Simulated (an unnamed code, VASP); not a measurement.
# Ga2BSb3 in VASP and in the unnamed code

Contents of INCAR:

```
SYSTEM = Ga2BSb3
PREC = Accurate ; ENCUT = 600
EDIFF = 1E-6 ; ISMEAR = 0
SIGMA = 0.1 ; LREAL = .FALSE.
LASPH = .TRUE. ; NELM = 60
ALGO = Normal ; ISIF = 3
LWAVE = .FALSE. ; LCHARG = .FALSE.
GGA = PE ; IBRION = 2
NSW = 90 ; EDIFFG = -0.04
```

KPOINTS

```
regular mesh
0
G
  3 3 6
  0 0 0
```

Contents of POSCAR:

```
Ga2BSb3
1.0
    6.3477687000      0.0000000000      0.0000000000
   -3.1738843500      5.4973289500      0.0000000000
    0.0000000000      0.0000000000      3.7069831900
Ga B Sb
2 1 3
Direct
    0.3333333300      0.6666666700      0.5000000000
    0.6666666700      0.3333333300      0.5000000000
    0.0000000000      0.0000000000      0.5000000000
    0.0000000000      0.5000000000      0.0000000000
    0.5000000000      0.0000000000      0.0000000000
    0.5000000000      0.5000000000      0.0000000000
```

Input for the unnamed code:

```yaml
crystal:
  lattice:
    - [6.3477687, 0.0, 0.0]
    - [-3.17388435, 5.49732895, 0.0]
    - [0.0, 0.0, 3.70698319]
  atoms:
    - { symbol: Ga, position: [0.33333333, 0.66666667, 0.5] }
    - { symbol: Ga, position: [0.66666667, 0.33333333, 0.5] }
    - { symbol: B, position: [0.0, 0.0, 0.5] }
    - { symbol: Sb, position: [0.0, 0.5, 0.0] }
    - { symbol: Sb, position: [0.5, 0.0, 0.0] }
    - { symbol: Sb, position: [0.5, 0.5, 0.0] }
basis:
  ecutwfc: 420
kpoints:
  mp_grid: { grid: [3, 3, 6] }
hamiltonian:
  xc: pbe
scf:
  occupations: { method: gaussian, width: 0.1 }
  lower_state_search: "off"
output:
  forces: true
  stress: true
  eigenvalues: true
relax:
  adjacent_minimum: "off"
  f_tol: 0.04
  max_steps: 70
  cell: { stress_tol: 0.4 }
```

Change from the starting cell: species swapped into the TbB2Rh3 type (P6/mmm, No. 191).

Alike in both runs: task relaxation of cell and atoms; functional PBE; k mesh 3 × 3 × 6; occupations gaussian, width 0.1 eV; no spin polarisation.

|  | VASP | unnamed code |
| --- | --- | --- |
| version | VASP 6.6.1 | unnamed code |
| potentials or method | VASP PAW PBE potentials, release 64 (Ga_d, B, Sb) | scalar-relativistic, plane waves, PAW |
| plane-wave cutoff (eV) | 600 | 420 |
| valence electrons in the cell | 44 | 74 |

The unnamed code gave:

```
gap on the k mesh at the Fermi level, each at its own relaxed structure (eV)  : none
relaxed volume (Å³/atom)                                                      : 28.21
relaxed length of the cell vector where the two differ most in proportion (Å) : 6.922
```

Problem. What did VASP give for the same quantities?

Solution. gap on the k mesh at the Fermi level, each at its own relaxed structure (eV): none; relaxed volume (Å³/atom): 28.14; relaxed length of the cell vector where the two differ most in proportion (Å): 6.912.

A gap of «none» marks a metal or a gap that the smearing closes. VASP's potentials hold 44 valence electrons a cell and the unnamed code's 74, so a difference there can come from the potentials and not from the codes.

The k mesh is coarse, so the values compare programs but aren't converged. Spin-orbit coupling is off throughout. Noted on VASP's run: the volume moved by over 15 %.

How long it took:

- unnamed code: 73 s of wall time on 1 thread of an Intel Xeon at 2.7 GHz, started by `dft run input.yaml --threads 1 --pin off --max-ram 2560MiB --backend cpu --events-out ev --progress --plain --runs-dir out`.

Each time is that of a single run on a host shared with other jobs, which can slow it. The unnamed code's time covers its whole relaxation, of 7 steps. The unnamed code was a development build. These times show the scale of the cost.
